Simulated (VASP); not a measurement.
Here is a VASP 6.6.1 calculation.

Contents of INCAR:

```
PREC     = Accurate       # precision mode
ENCUT    = 600            # plane-wave cutoff, eV
EDIFF    = 1E-6           # SCF threshold, eV
ISMEAR   = -1             # smearing method
SIGMA    = 0.03           # smearing width, eV
LREAL    = False          # projectors in reciprocal space
LASPH    = True           # aspherical terms in the spheres
NELM     = 120            # most SCF steps
ALGO     = Normal         # electronic algorithm
ISIF     = 2              # what is computed and relaxed
LWAVE    = False          # write WAVECAR
LCHARG   = False          # write CHGCAR
GGA      = PS             # functional
NBANDS   = 11             # bands
GGA_COMPAT= False
```

File KPOINTS:

```
Automatic mesh
0
Gamma
  17 17 9
```

File POSCAR:

```
C
1.0
    2.1582325655      0.0000000000      0.0000000000
   -1.0791162828      1.8690842290      0.0000000000
    0.0000000000      0.0000000000      3.5880860547
C
2
Direct
    0.3333333333      0.6666666667      0.2500000000
    0.6666666667      0.3333333333      0.7500000000
```

Potentials or basis: VASP PAW PBE potentials, release 64 (C).

Command:

```console
$ cat potpaw_PBE.64/C/POTCAR > POTCAR
$ mpirun -np 1 vasp_std > vasp.out
```

(1) What does it give for the pressure?

(2) Estimate the band gap on the k mesh.

Results:

(1) -12.9 GPa.

(2) zero (bands 4 and 5 overlap by 10.47 eV).

Caveat: the cell stands under tension; the PAW data sets were made with another functional, which shifts forces and pressure a little.

The PBEsol single point behind this (2 atoms in its input) took 34 s (wall time) on one MPI rank of Intel Xeon 8481C. The host was shared with other jobs.
